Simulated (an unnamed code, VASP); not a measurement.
# H: VASP beside the unnamed code

```
H
1.0
    12.00000    0.00000    0.00000
     0.00000   12.30000    0.00000
     0.00000    0.00000   12.60000
H
2
Direct
  0.50000 0.50000 0.46963
  0.50000 0.50000 0.53037
```

Alike in both runs: functional LDA; k mesh 1 × 1 × 1; occupations fermi-dirac, width 0.01 eV; no spin polarisation.

The unnamed code relaxed the structure, and its values are those at the end. VASP's run is a single point on that final structure, the one shown.

|  | VASP | unnamed code |
| --- | --- | --- |
| version | VASP 6.6.1 | unnamed code |
| potentials or method | VASP PAW LDA potentials, release 64 (H), cutoff 520 eV | plane waves (420 eV) with PAW, scalar-relativistic |
| valence electrons in the cell | 2 | 2 |

|  | VASP | unnamed code | unnamed code less VASP |
| --- | --- | --- | --- |
| rms of the force components (eV/Å) | 0.009 | 0.000 | -0.0081 |

LDA's correlation is that of Perdew and Zunger in VASP and of Perdew and Wang (1992) in the unnamed code.
